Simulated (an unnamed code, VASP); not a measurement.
## Rb in VASP and in the unnamed code

```
Rb
1.0
     5.08821    0.00000    0.00000
    -2.54410    4.40652    0.00000
     0.00000    0.00000    8.44206
Rb
2
Direct
  0.33333 0.66667 0.25000
  0.68907 0.35466 0.76191
```

Alike in both runs: task single point; functional PBE; k mesh 9 × 9 × 4; occupations gaussian, width 0.05 eV; no spin polarisation.

|  | VASP | unnamed code |
| --- | --- | --- |
| version | VASP 6.6.1 | unnamed code |
| potentials or method | VASP PAW PBE potentials, release 64 (Rb_sv) | scalar-relativistic, plane waves, PAW |
| plane-wave cutoff (eV) | 520 | 420 |
| valence electrons in the cell | 18 | 18 |

```csv
,VASP,unnamed code,unnamed code less VASP
gap on the k mesh at the Fermi level (eV),none,none,-
pressure (GPa),-0.1,-0.1,0.00
rms of the force components (eV/Å),0.014,0.015,+0.0006
```

Atom by atom the forces differ by 0.001 eV/Å (rms over components). A gap of «none» marks a metal or a gap that the smearing closes.

Run times:

- unnamed code: 44 s of wall time on 1 thread of an Arm Neoverse N1, started by `dft run input.yaml --threads 1 --pin off --max-ram 2560MiB --backend cpu --events-out ev --progress --plain --runs-dir out`.

Each time is that of a single run on a shared host, so it is rough. A run may also have computed things that aren't shown. The unnamed code was a development build. These times show the scale of the cost.
